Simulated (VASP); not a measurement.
Write the native input for VASP 6.6.1 that does the following.

```yaml
Task: single point
Functional: PBE
Potentials_or_basis: VASP PAW PBE potentials, release 64 (Nd)
Cutoff: 600 eV
k_mesh: 4 × 4 × 3
Occupations: fermi-dirac, width 0.1 eV
Spin: collinear spin, ferromagnetic start
Starting_moments: "[3.69, 3.69] μB"
Hubbard_terms: Nd f U = 6.0 eV
Dipole_correction: no
Further_INCAR_settings: ALGO = Normal; EDIFF = 1e-06; NBANDS = 25
```

The structure of Nd lies in POSCAR:

```
Nd
1.0
    3.6800000000      0.0000000000      0.0000000000
   -1.8400000000      3.1869734860      0.0000000000
    0.0000000000      0.0000000000      5.9300000000
Nd
2
Direct
    0.3333333333      0.6666666667      0.2500000000
    0.6666666667      0.3333333333      0.7500000000
```

One way to write it, as run:

INCAR

```
SYSTEM = Nd
PREC = Accurate
ENCUT = 600
EDIFF = 1E-6
ISMEAR = -1
SIGMA = 0.1
LREAL = .False.
LASPH = .True.
NELM = 200
ALGO = Normal
ISIF = 2
LWAVE = .False.
LCHARG = .False.
ISPIN = 2
MAGMOM = 3.69 3.69
LORBIT = 11
LMAXMIX = 6
LDAU = .True.
LDAUTYPE = 2
LDAUL = 3
LDAUU = 6
LDAUJ = 0
LDAUPRINT = 1
GGA = PE
NBANDS = 25
GGA_COMPAT = .False.
```

KPOINTS

```
Automatic mesh
0
Gamma
  4 4 3
  0 0 0
```

Potentials or basis: VASP PAW PBE potentials, release 64 (Nd).

Command:

```bash
$ cat potpaw_PBE.64/Nd/POTCAR > POTCAR
$ mpirun -np 1 vasp_std > vasp.out
```

Results of the run:

The pressure is 1.2 GPa, the net moment is 7.39 μB per cell and the site moments are Nd +3.10 μB. The valence electrons inside the program's atomic spheres are Nd 10.98.

Caveat: the k points lie up to 0.49 Å⁻¹ apart; the magnetic or orbital state may not be the lowest.

Run time: 2.7 min on 1 thread of Intel Xeon 8481C (shared host), peak memory 0.25 GiB.
